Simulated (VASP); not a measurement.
# WS2 in VASP: further runs, part 2 of 2

VASP 6.6.1.

## (5) Single point, PBEsol

This run uses another cell than the first one.

INCAR

```
SYSTEM = WS2
  ALGO = Normal
  EDIFF = 1E-6
  ENCUT = 520
  GGA = PS
  ISIF = 2
  ISMEAR = 0
  LASPH = .True.
  LCHARG = .True.
  LELF = .True.
  LREAL = .False.
  LVHAR = .True.
  LWAVE = .False.
  NBANDS = 20
  NELM = 100
  PREC = Accurate
  SIGMA = 0.02
```

KPOINTS

```
k-points
0
Gamma
  12 12 2
  0 0 0
```

POSCAR

```
WS2
1.0
    3.1457762274      0.0000000000      0.0000000000
   -1.5728881137      2.7243221276      0.0000000000
    0.0000000000      0.0000000000     16.6991197458
W S
1 2
Direct
    0.3333333333      0.6666666667      0.0000000000
    0.6666666667      0.3333333333      0.9061781472
    0.6666666667      0.3333333333      0.0938218528
```

Potentials or basis: VASP PAW PBE potentials, release 64 (W_sv, S).

The run is started by

```bash
> cat potpaw_PBE.64/W_sv/POTCAR potpaw_PBE.64/S/POTCAR > POTCAR
> mpirun -np 1 vasp_std > vasp.out
```

OUTCAR:

```text
SYSTEM = WS2
   EDIFF = 1E-6
   ENCUT = 520
   GGA = PS
   ISIF = 2
   ISMEAR = 0
   LASPH = .True.
   LREAL = .False.
   NELM = 100
   PREC = Accurate

 ion  position               nearest neighbor table
   1  0.333  0.667  0.000-   2 2.40   3 2.40   2 2.40   3 2.40   2 2.40   3 2.40
   2  0.667  0.333  0.906-   1 2.40   1 2.40   1 2.40
   3  0.667  0.333  0.094-   1 2.40   1 2.40   1 2.40

  LATTYP: Found a hexagonal cell.
 ALAT       =     3.1457762274
 C/A-ratio  =     5.3084258188

  Lattice vectors:

[... 195 lines left out ...]
      6     -14.2751      2.00000
[... 541 lines left out ...]
     19       6.1475      0.00000
     20       6.4086      0.00000

 [... further k-points ...]
[... 5 lines left out ...]
  --------------------------------------------------------------------------------------
  -------------------------------------------------------------------------------------
  Total        0.0391252      0.0391252      0.0461887      0.0000000     -0.0000000      0.0000000
  in kB        0.4380129      0.4380129      0.5170907      0.0000000     -0.0000000      0.0000000
  external PRESSURE =       0.4643721 kB  Pullay stress =       0.0000000 kB

 VOLUME and BASIS-vectors are now :
 -----------------------------------------------------------------------------
  energy-cutoff  :      520.00
  volume of cell :      143.11
      direct lattice vectors                 reciprocal lattice vectors
     3.145776227  0.000000000  0.000000000     0.317886565  0.183531894  0.000000000
    -1.572888114  2.724322128  0.000000000     0.000000000  0.367063788  0.000000000
     0.000000000  0.000000000 16.699119746     0.000000000  0.000000000  0.059883396

 POSITION                                       TOTAL-FORCE (eV/Angst)
 -----------------------------------------------------------------------------------
     -0.00000      1.81621      0.00000        -0.000000     -0.000000     -0.000000
      1.57289      0.90811     15.13238         0.000000      0.000000     -0.023713
      1.57289      0.90811      1.56674        -0.000000     -0.000000      0.023713
 -----------------------------------------------------------------------------------
    total drift:                               -0.000000      0.000000      0.000000

  FREE ENERGIE OF THE ION-ELECTRON SYSTEM (eV)
  ---------------------------------------------------
  free  energy   TOTEN  =       -25.2490742386 eV

  energy  without entropy=      -25.2490742386  energy(sigma->0) =      -25.24907424
```

OSZICAR:

```text
N       E                     dE             d eps       ncg     rms          rms(c)
DAV:   1     0.178001993706E+03    0.17800E+03   -0.13864E+04  1824   0.109E+03
DAV:   2    -0.128752182207E+02   -0.19088E+03   -0.18592E+03  1920   0.260E+02
DAV:   3    -0.263019622022E+02   -0.13427E+02   -0.13320E+02  2032   0.669E+01
[... 13 lines left out ...]
DAV:  17    -0.252490217355E+02   -0.33551E-04   -0.36608E-06  1796   0.942E-03    0.780E-03
DAV:  18    -0.252490590942E+02   -0.37359E-04   -0.24732E-06  1476   0.593E-03    0.340E-03
DAV:  19    -0.252490705921E+02   -0.11498E-04   -0.78138E-07  1652   0.294E-03    0.299E-03
DAV:  20    -0.252490735341E+02   -0.29420E-05   -0.13933E-07  1404   0.133E-03    0.185E-03
DAV:  21    -0.252490742386E+02   -0.70453E-06   -0.32357E-08  1208   0.849E-04
   1 F= -.25249074E+02 E0= -.25249074E+02  d E =-.220031E-38
```

stdout:

```text
POSCAR found type information on POSCAR W S
 POSCAR found :  2 types and       3 ions
 scaLAPACK will be used
 -----------------------------------------------------------------------------
|                                                                             |
|                                                                             |
|     You enforced a specific xc type in the INCAR file but a different       |
|     I HOPE YOU KNOW WHAT YOU ARE DOING!                                     |
|                                                                             |
 -----------------------------------------------------------------------------

 LDA part: xc-table for (Slater+PW92), standard interpolation
 POSCAR, INCAR and KPOINTS ok, starting setup
 FFT: planning ... GRIDC
 FFT: planning ... GRID_SOFT
 FFT: planning ... GRID
 WAVECAR not read
 entering main loop
```

It took 5.9 min on 1 thread of AMD EPYC 7R43 (Zen 3), shared host; peak memory 0.25 GiB.

Results:

- Free energy: -25.2491 eV
- Largest force: 0.024 eV/Å
- Band gap on the k mesh: 1.94 eV

Forces on the atoms (eV/Å):
```
W    0.000  0.000  0.000
S    0.000  0.000 -0.024
S    0.000  0.000  0.024
```

Caveat: there is no dipole correction, which matters where the two faces differ; the PAW data sets were made with another functional, which shifts forces and pressure a little; spin-orbit coupling is left out, which moves the levels of the heavy elements.

## (6) Overview

```tsv
cell	gap on the mesh (eV)	largest force (eV/Å)
a = 3.146, b = 3.146, c = 16.191 Å, angles 90.0, 90.0, 120.0°, 3 atoms, atomic positions A	1.94	0.02
a = 3.146, b = 3.146, c = 16.445 Å, angles 90.0, 90.0, 120.0°, 3 atoms, atomic positions B	1.94	0.02
a = 3.146, b = 3.146, c = 16.699 Å, angles 90.0, 90.0, 120.0°, 3 atoms, atomic positions C	1.94	0.02
```

Alike in all rows: task single point; level PBEsol; potentials or basis VASP PAW PBE potentials, release 64 (W_sv, S); no spin polarisation; k mesh 12 × 12 × 2; cutoff (eV) 520; smearing gaussian 0.02 eV.

Caveats: there is no dipole correction, which matters where the two faces differ; the PAW data sets were made with another functional, which shifts forces and pressure a little; spin-orbit coupling is left out, which moves the levels of the heavy elements.

Total energies depend on the potentials used, so only differences within one code and one set of settings carry meaning.
